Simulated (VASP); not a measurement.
# Mg3B2 (I4/mmm) in VASP: single point with PBE

Aim: the single point of Mg3B2 with PBE.

Everything below comes from runs of VASP 6.6.1. Logs are shortened: lines on timing, memory, paths and dates and some standing lists are left out, and cuts for length are marked.

## (1) The cell of the first run

Symmetry: I4/mmm, No. 139, tetragonal system. Conventional cell: a = 5.487 Å, b = 5.487 Å, c = 6.007 Å, α = 90.00°, β = 90.00°, γ = 90.00°. Mg (site symmetry mmm) has 4 Mg at 2.74 to 3.00 Å and 8 B at 2.86 to 3.52 Å within 3.6 Å. Within 2.9 Å of Mg (site symmetry 4/mmm) lie 2 B at 2.21 Å and 4 Mg at 2.74 Å. B (site symmetry 4mm) has 1 B at 1.58 Å within 2.1 Å.

## (2) Single point, PBE

File INCAR:

```
ALGO = Normal
EDIFF = 1E-6
ENCUT = 600
GGA = PE
GGA_COMPAT = False
ISIF = 2
ISMEAR = 0
LASPH = True
LCHARG = True
LELF = True
LREAL = False
LVHAR = True
LWAVE = False
NBANDS = 14
NELM = 120
PREC = Accurate
SIGMA = 0.1
```

File KPOINTS:

```
Automatic mesh
0
Gamma
  10 10 10
  0.5 0.5 0.5
```

File POSCAR:

```
Mg3B2
1.0
   -2.7432761249      2.7432761249      3.0037164217
    2.7432761249     -2.7432761249      3.0037164217
    2.7432761249      2.7432761249     -3.0037164217
Mg B
3 2
Direct
    0.5000000000      0.0000000000      0.5000000000
    0.0000000000      0.5000000000      0.5000000000
    0.0000000000      0.0000000000      0.0000000000
    0.6316585477      0.6316585477      0.0000000000
    0.3683414523      0.3683414523      0.0000000000
```

Potentials or basis: VASP PAW PBE potentials, release 64 (Mg, B).

Launch:

```
> cat potpaw_PBE.64/Mg/POTCAR potpaw_PBE.64/B/POTCAR > POTCAR
> mpirun -np 1 vasp_std > vasp.out
```

OUTCAR:

```text
EDIFF = 1E-6
   ENCUT = 600
   GGA = PE
   ISIF = 2
   ISMEAR = 0
   LASPH = True
   LREAL = False
   NELM = 120
   PREC = Accurate

 ion  position               nearest neighbor table
   1  0.500  0.000  0.500-   3 2.74   3 2.74   5 2.86   4 2.86   5 2.86   4 2.86   2 3.00   2 3.00

   2  0.000  0.500  0.500-   3 2.74   3 2.74   4 2.86   5 2.86   5 2.86   4 2.86   1 3.00   1 3.00

   3  0.000  0.000  0.000-   4 2.21   5 2.21   1 2.74   2 2.74   2 2.74   1 2.74
   4  0.632  0.632  0.000-   5 1.58   3 2.21   1 2.86   2 2.86   1 2.86   2 2.86
   5  0.368  0.368  0.000-   4 1.58   3 2.21   2 2.86   1 2.86   1 2.86   2 2.86

  LATTYP: Found a body centered tetragonal cell.
 ALAT       =     5.4865522498
 C/A-ratio  =     1.0949376894

  Lattice vectors:

 A1 = (  -2.7432761249,   2.7432761249,   3.0037164217)
 A2 = (   2.7432761249,  -2.7432761249,   3.0037164217)
 A3 = (   2.7432761249,   2.7432761249,  -3.0037164217)

Analysis of symmetry for initial positions (statically):
=====================================================================
 Subroutine PRICEL returns:
 Original cell was already a primitive cell.

 Routine SETGRP: Setting up the symmetry group for a
 body centered tetragonal supercell.

 Subroutine GETGRP returns: Found 16 space group operations
 (whereof 16 operations were pure point group operations)
 out of a pool of 16 trial point group operations.

The static configuration has the point symmetry D_4h.

Analysis of symmetry for dynamics (positions and initial velocities):
=====================================================================
 Subroutine PRICEL returns:
 Original cell was already a primitive cell.

 Routine SETGRP: Setting up the symmetry group for a
 body centered tetragonal supercell.

 Subroutine GETGRP returns: Found 16 space group operations
 (whereof 16 operations were pure point group operations)
 out of a pool of 16 trial point group operations.

The dynamic configuration has the point symmetry D_4h.

 Subroutine INISYM returns: Found 16 space group operations
 (whereof 16 operations are pure point group operations),
 and found     1 'primitive' translations

----------------------------------------------------------------------------------------

                                     Primitive cell

  volume of cell :      90.4186

  direct lattice vectors                    reciprocal lattice vectors
    -2.743276125  2.743276125  3.003716422     0.000000000  0.182263825  0.166460454
     2.743276125 -2.743276125  3.003716422     0.182263825  0.000000000  0.166460454
     2.743276125  2.743276125 -3.003716422     0.182263825  0.182263825  0.000000000

  length of vectors
     4.906469213  4.906469213  4.906469213     0.246838378  0.246838378  0.257759973

  position of ions in fractional coordinates (direct lattice)
     0.500000000  0.000000000  0.500000000
     0.000000000  0.500000000  0.500000000
     0.000000000  0.000000000  0.000000000
     0.631658548  0.631658548  0.000000000
     0.368341452  0.368341452  0.000000000

  ion indices of the primitive-cell ions
   primitive index   ion index
                 1           1
                 2           2
                 3           3
                 4           4
                 5           5

----------------------------------------------------------------------------------------

 KPOINTS: Automatic mesh

Automatic generation of k-mesh.
 Grid dimensions read from file:
 generate k-points for:   10   10   10

 Generating k-lattice:

  Cartesian coordinates                     Fractional coordinates (reciprocal lattice)
     0.000000000  0.018226383  0.016646045     0.100000000 -0.000000000  0.000000000
     0.018226383  0.000000000  0.016646045    -0.000000000  0.100000000  0.000000000
     0.018226383  0.018226383  0.000000000     0.000000000  0.000000000  0.100000000

  Length of vectors
     0.024683838  0.024683838  0.025775997

  Shift w.r.t. Gamma in fractional coordinates (k-lattice)
     0.500000000  0.500000000  0.500000000

 Subroutine IBZKPT returns following result:
 ===========================================

 Found     99 irreducible k-points:

 Following reciprocal coordinates:
            Coordinates               Weight
  0.050000  0.050000  0.050000      8.000000
  0.150000  0.050000  0.050000     16.000000
  0.250000  0.050000  0.050000     16.000000
  0.350000  0.050000  0.050000     16.000000
  0.450000  0.050000  0.050000      8.000000
 -0.050000  0.050000  0.050000      4.000000
[... 16 lines left out ...]
 -0.050000  0.250000  0.050000      8.000000
  0.350000  0.350000  0.050000      8.000000
 [... further k-points ...]
   k-points           NKPTS =     99   k-points in BZ     NKDIM =     99   number of bands    NBANDS=     14
   number of dos      NEDOS =    301   number of ions     NIONS =      5
   total plane-waves  NPLWV =  64000
   dimension x,y,z NGX =    40 NGY =   40 NGZ =   40
   dimension x,y,z NGXF=    80 NGYF=   80 NGZF=   80
   ions per type =               3   2
   NGX,Y,Z   is equivalent  to a cutoff of  13.55, 13.55, 13.55 a.u.
   NGXF,Y,Z  is equivalent  to a cutoff of  27.11, 27.11, 27.11 a.u.
 SYSTEM =  unknown system
   PREC   = accura    normal or accurate (medium, high low for compatibility)
   ISTART =      0    job   : 0-new  1-cont  2-samecut
   ICHARG =      2    charge: 1-file 2-atom 10-const
   ISPIN  =      1    spin polarized calculation?
   LNONCOLLINEAR =      F non collinear calculations
   LSORBIT =      F    spin-orbit coupling
   LASPH  =      T    aspherical Exc in radial PAW
   ENCUT  =  600.0 eV  44.10 Ry    6.64 a.u.   9.80  9.80  9.80*2*pi/ulx,y,z
   NELM   =    120;   NELMIN=  2; NELMDL= -5     # of ELM steps
   EDIFF  = 0.1E-05   stopping-criterion for ELM
   LREAL  =      F    real-space projection
[... 7 lines left out ...]
   TEBEG  =    0.0;   TEEND  =   0.0 temperature during run
   PSTRESS=    0.0 pullay stress
   NELECT =      12.0000    total number of electrons
   NUPDOWN=      -1.0000    fix difference up-down
   EMIN   =  10.00;   EMAX   =-10.00  energy-range for DOS
   EFERMI =   0.00;   METHOD = LEGACY
   ISMEAR =     0;   SIGMA  =   0.10  broadening in eV -4-tet -1-fermi 0-gaus
   EFERMI_NEDOS =   21; number of points for ismear=-14 and -15
   IALGO  =     38    algorithm
   IMIX   =      4    mixing-type and parameters
     AMIX     =   0.40;   BMIX     =  1.00
     AMIX_MAG =   1.60;   BMIX_MAG =  1.00
  volume/ion in A,a.u.               =      18.08       122.04
  Fermi-wavevector in a.u.,A,eV,Ry     =   0.835057  1.578028  9.487609  0.697320
  Thomas-Fermi vector in A             =   1.948551
   LORBIT       =      0    0 simple, 1 ext, 2 COOP (PROOUT), +10 PAW based schemes
   GGA     = PE    functional components
   LHFCALC =     F    Hartree Fock is set to
   AEXX    =    0.0000 exact exchange contribution
   IVDW    =     0    specifies the selected vdW correction
   LEPSILON=     F    determine dielectric tensor
   LRPA    =     F    only Hartree local field effects (RPA)
 non-spin polarized calculation
 Gauss-broadening in eV      SIGMA  =   0.10
  energy-cutoff  :      600.00
  volume of cell :       90.42
 maximum number of plane-waves:      3040
   NGX = 19   NGY = 19   NGZ = 19

 number of electron      12.0000000 magnetization

 Free energy of the ion-electron system (eV)
  ---------------------------------------------------
  ext. energy  EPLUGINS =         0.00000000
  ---------------------------------------------------
  free energy    TOTEN  =       -13.55071795 eV

  energy without entropy =      -13.54142184  energy(sigma->0) =      -13.54606989

 E-fermi :   2.6455     XC(G=0):  -8.8394

 val. band max:        2.6369015820   @ k =  -0.2500  -0.3500   0.2500
 cond. band min:       2.6554411110   @ k =  -0.2500  -0.4500   0.2500
 fundamental gap:      0.0185395290
 Fermi energy:         2.6454963249

 k-point     1 :       0.0500    0.0500    0.0500
  band No.  band energies     occupation
      1      -6.5979      2.00000
      2      -1.7897      2.00000
      3      -0.3445      2.00000
      4       1.0498      2.00000
      5       1.1046      2.00000
      6       2.9204      0.00010
      7       2.9765      0.00000
      8       3.9265      0.00000
      9       4.2179      0.00000
     10       4.6025      0.00000
     11       4.6636      0.00000
     12       6.3940      0.00000
     13       6.5452      0.00000
     14       7.7333      0.00000

 k-point     2 :       0.1500    0.0500    0.0500
  band No.  band energies     occupation
      1      -6.4433      2.00000
      2      -2.1925      2.00000
      3      -0.1654      2.00000
      4       0.7321      2.00000
      5       0.8684      2.00000
      6       2.3427      1.99998
      7       2.7786      0.05985
      8       4.0112      0.00000
      9       4.6435      0.00000
     10       4.9001      0.00000
     11       5.2877      0.00000
     12       6.9552      0.00000
     13       7.5391      0.00000
     14       7.9097      0.00000

 k-point     3 :       0.2500    0.0500    0.0500
  band No.  band energies     occupation
      1      -6.2213      2.00000
      2      -2.6397      2.00000
      3      -0.1205      2.00000
      4       0.3188      2.00000
      5       0.7428      2.00000
      6       1.9967      2.00000
      7       2.6291      1.18390
      8       4.2270      0.00000
      9       4.7151      0.00000
     10       5.4568      0.00000
     11       6.2247      0.00000
     12       7.2316      0.00000
     13       8.0956      0.00000
     14       8.7966      0.00000

 k-point     4 :       0.3500    0.0500    0.0500
  band No.  band energies     occupation
      1      -6.0034      2.00000
      2      -3.0114      2.00000
      3      -0.2334      2.00000
      4       0.0881      2.00000
      5       0.6919      2.00000
      6       1.8831      2.00000
      7       2.4806      1.98030
      8       4.4858      0.00000
      9       4.6812      0.00000
     10       6.2092      0.00000
     11       6.9246      0.00000
     12       7.3139      0.00000
     13       8.3413      0.00000
     14       8.7555      0.00000

 k-point     5 :       0.4500    0.0500    0.0500
  band No.  band energies     occupation
      1      -5.9065      2.00000
      2      -3.1635      2.00000
      3      -0.3092      2.00000
      4       0.0290      2.00000
      5       0.6763      2.00000
      6       1.8752      2.00000
      7       2.4159      1.99883
      8       4.4216      0.00000
      9       4.8893      0.00000
     10       6.7029      0.00000
     11       6.8014      0.00000
[... 276 lines left out ...]
 k-point    22 :      -0.1500    0.2500    0.0500
  band No.  band energies     occupation
      1      -6.3815      2.00000
      2      -2.0703      2.00000
      3      -0.7101      2.00000
      4       0.5029      2.00000
      5       1.0346      2.00000
      6       2.2636      2.00000
      7       3.0818      0.00000
      8       3.6242      0.00000
      9       4.7176      0.00000
     10       4.9284      0.00000
     11       6.0659      0.00000
     12       7.1307      0.00000
     13       7.7437      0.00000
     14       8.4220      0.00000

 k-point    23 :      -0.0500    0.2500    0.0500
  band No.  band energies     occupation
      1      -6.3422      2.00000
      2      -2.3481      2.00000
      3      -0.3484      2.00000
      4       0.7025      2.00000
      5       0.9187      2.00000
      6       1.8331      2.00000
      7       2.8134      0.01759
      8       3.9335      0.00000
      9       4.8935      0.00000
     10       5.3495      0.00000
     11       5.5110      0.00000
     12       7.2483      0.00000
     13       7.9568      0.00000
     14       8.5405      0.00000

 k-point    24 :       0.3500    0.3500    0.0500
  band No.  band energies     occupation
      1      -5.8166      2.00000
      2      -2.4560      2.00000
      3      -2.0068      2.00000
      4      -0.2401      2.00000
      5       0.3805      2.00000
      6       2.7018      0.42610
      7       4.1233      0.00000
      8       4.2958      0.00000
      9       4.7687      0.00000
     10       6.0996      0.00000
     11       7.2116      0.00000
     12       7.9715      0.00000
     13       8.3817      0.00000
     14       9.0081      0.00000

 [... further k-points ...]

------------------------ aborting loop because EDIFF is reached ----------------------------------------

  FORCE on cell =-STRESS in cart. coord.  units (eV):
  Direction    XX          YY          ZZ          XY          YZ          ZX
  --------------------------------------------------------------------------------------
  -------------------------------------------------------------------------------------
  Total       -0.0236435     -0.0236435     -0.0816694      0.0000000     -0.0000000     -0.0000000
  in kB       -0.4189527     -0.4189527     -1.4471454      0.0000000     -0.0000000     -0.0000000
  external PRESSURE =      -0.7616836 kB  Pullay stress =       0.0000000 kB

 VOLUME and BASIS-vectors are now :
 -----------------------------------------------------------------------------
  energy-cutoff  :      600.00
  volume of cell :       90.42
      direct lattice vectors                 reciprocal lattice vectors
    -2.743276125  2.743276125  3.003716422     0.000000000  0.182263825  0.166460454
     2.743276125 -2.743276125  3.003716422     0.182263825  0.000000000  0.166460454
     2.743276125  2.743276125 -3.003716422     0.182263825  0.182263825  0.000000000

 POSITION                                       TOTAL-FORCE (eV/Angst)
 -----------------------------------------------------------------------------------
      0.00000      2.74328      0.00000         0.000000      0.000000      0.000000
      2.74328      0.00000      0.00000         0.000000      0.000000      0.000000
      0.00000      0.00000      0.00000         0.000000      0.000000      0.000000
      0.00000      0.00000      3.79465        -0.000000     -0.000000      0.020193
      0.00000      0.00000      2.21279         0.000000      0.000000     -0.020193
 -----------------------------------------------------------------------------------
    total drift:                               -0.000000     -0.000000     -0.000000

  FREE ENERGIE OF THE ION-ELECTRON SYSTEM (eV)
  ---------------------------------------------------
  free  energy   TOTEN  =       -13.5507179487 eV

  energy  without entropy=      -13.5414218391  energy(sigma->0) =      -13.54606989
```

Wall time 1.9 min (1 thread of Intel Xeon 8481C, shared host); peak memory 0.34 GiB.

What came out:

| Quantity | Value |
| --- | --- |
| Free energy | -13.5507 eV |
| Pressure | -0.1 GPa |
| Largest force | 0.020 eV/Å |
| Band gap on the k mesh | zero (bands 6 and 7 overlap by 1.25 eV) |

Forces in eV/Å, atoms in the order of the input:
```
Mg   0.000  0.000  0.000
Mg   0.000  0.000  0.000
Mg   0.000  0.000  0.000
B    0.000  0.000  0.020
B    0.000  0.000 -0.020
```

Stress tensor (GPa, compression positive):
```
-0.04  0.00  0.00
 0.00 -0.04  0.00
 0.00  0.00 -0.14
```

Levels at points of the mesh, in eV from the Fermi level:
| k point | band 4 | band 5 | band 6 | band 7 | band 8 | band 9 |
| --- | --- | --- | --- | --- | --- | --- |
| (0.05, 0.05, 0.05) | -1.60 | -1.54 | 0.27 | 0.33 | 1.28 | 1.57 |
